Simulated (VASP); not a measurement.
CdSnO2:

```xyz
4
Lattice="2.8909 0.0000 0.0000 0.0000 2.8909 0.0000 0.0000 0.0000 7.2173" Properties=species:S:1:pos:R:3 pbc="T T T"
Cd    0.0000    0.0000    0.0000
Sn    0.0000    0.0000    3.6087
O     1.4455    1.4455    1.6600
O     1.4455    1.4455    5.5573
```

The cell was generated, and may not be a known phase.

| Property | Result |
| --- | --- |
| Program | VASP 6.6.1 |
| Task | relaxation of cell and atoms |
| Functional | PBE |
| Potentials or basis | VASP PAW PBE potentials, release 64 (Cd, Sn_d, O) |
| Cutoff | 600 eV |
| k mesh | 5 × 5 × 2 |
| Occupations | gaussian, width 0.15 eV |
| Spin | no spin polarisation |

At the start: pressure -4.7 GPa; volume 15.08 Å³/atom.

Question: How do energy, volume and symmetry change on relaxing?

Answer: Over 8 steps the energy falls by 261.6 meV/atom and the volume is 14.07 Å³/atom (-6.7 %); space group P4/mmm (No. 123, to 0.1 Å) before and after.

Step by step:
| step | energy change (eV) | largest force (eV/Å) | pressure (GPa) | volume (Å³) |
| --- | --- | --- | --- | --- |
| 1 | 0.0000 | 0.1469 | -4.74 | 60.32 |
| 2 | -0.9696 | 0.2651 | 0.47 | 56.06 |
| 3 | -1.0144 | 0.3312 | 2.39 | 55.16 |
| 4 | -1.0159 | 0.3507 | 2.99 | 54.91 |
| 5 | -1.0380 | 0.2212 | -1.14 | 56.90 |
| 6 | -1.0388 | 0.2408 | -0.51 | 56.57 |
| 7 | -1.0442 | 0.1266 | -0.24 | 56.44 |
| 8 | -1.0462 | 0.0023 | 0.08 | 56.29 |

Final structure:
```
CELL_PARAMETERS angstrom
3.02881 0.00000 0.00000
0.00000 3.02881 0.00000
0.00000 0.00000 6.13641
ATOMIC_POSITIONS crystal
Cd 0.00000 0.00000 0.00000
Sn 0.00000 0.00000 0.50000
O 0.50000 0.50000 0.23584
O 0.50000 0.50000 0.76416
```

Caveat: the k points lie up to 0.51 Å⁻¹ apart in the final cell, too coarse for converged energies and pressures of a metal.

Time and hardware: the PBE cell relaxation behind this (4 atoms in its input) needed 2.6 min of wall time on one MPI rank of Intel Xeon 8481C. The command was `mpirun -np 1 vasp_std > vasp.out`. The host was shared with other jobs.
